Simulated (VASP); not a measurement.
A run of VASP 6.6.1:

POSCAR

```
HfO2
1.0
    4.8135329900      0.0000000000      0.0000000000
    0.0000000000      4.8135329900      0.0000000000
    0.0000000000      0.0000000000      3.2054154100
Hf O
2 4
Direct
    0.5000000000      0.5000000000      0.5000000000
    0.0000000000      0.0000000000      0.0000000000
    0.8050448800      0.1949551200      0.5000000000
    0.6949551200      0.6949551200      0.0000000000
    0.3050448800      0.3050448800      0.0000000000
    0.1949551200      0.8050448800      0.5000000000
```

The input INCAR.step1:

```
PREC = Accurate
ENCUT = 520
EDIFF = 1E-5
ISMEAR = -1
SIGMA = 0.05
LREAL = False
LASPH = True
NELM = 60
ALGO = Normal
ISIF = 2
LWAVE = True
GGA = PE
NBANDS = 31
KPAR = 4
```

File INCAR.step2:

```
PREC = Accurate
ENCUT = 520
EDIFF = 1E-6
ISMEAR = -1
SIGMA = 0.05
LREAL = False
LASPH = True
NELM = 60
ALGO = Normal
ISIF = 2
LWAVE = False
LCHARG = True
GGA = PE
LHFCALC = True
HFSCREEN = 0.2079
PRECFOCK = Fast
LVHAR = True
ISTART = 1
NBANDS = 31
KPAR = 4
```

Contents of KPOINTS:

```
Automatic mesh
0
Gamma
  4 4 6
```

Potentials or basis: VASP PAW PBE potentials, release 64 (Hf_pv, O).

Run with:

```console
$ cat potpaw_PBE.64/Hf_pv/POTCAR potpaw_PBE.64/O/POTCAR > POTCAR
$ cp INCAR.step1 INCAR
$ mpirun -np 4 vasp_std > vasp.out
$ cp INCAR.step2 INCAR
$ mpirun -np 4 vasp_std > vasp.out
```

Hardware: 4 MPI ranks on Intel(R) Xeon(R) Platinum 8259CL CPU @ 2.50GHz (Skylake/Cascade Lake) (shared host).

Q: How long does it take, and how much memory?

A: Wall time 28 min on 4 MPI ranks on Intel(R) Xeon(R) Platinum 8259CL CPU @ 2.50GHz (Skylake/Cascade Lake), on a shared host, peak memory 0.33 GiB a rank. Counts: k points 24.
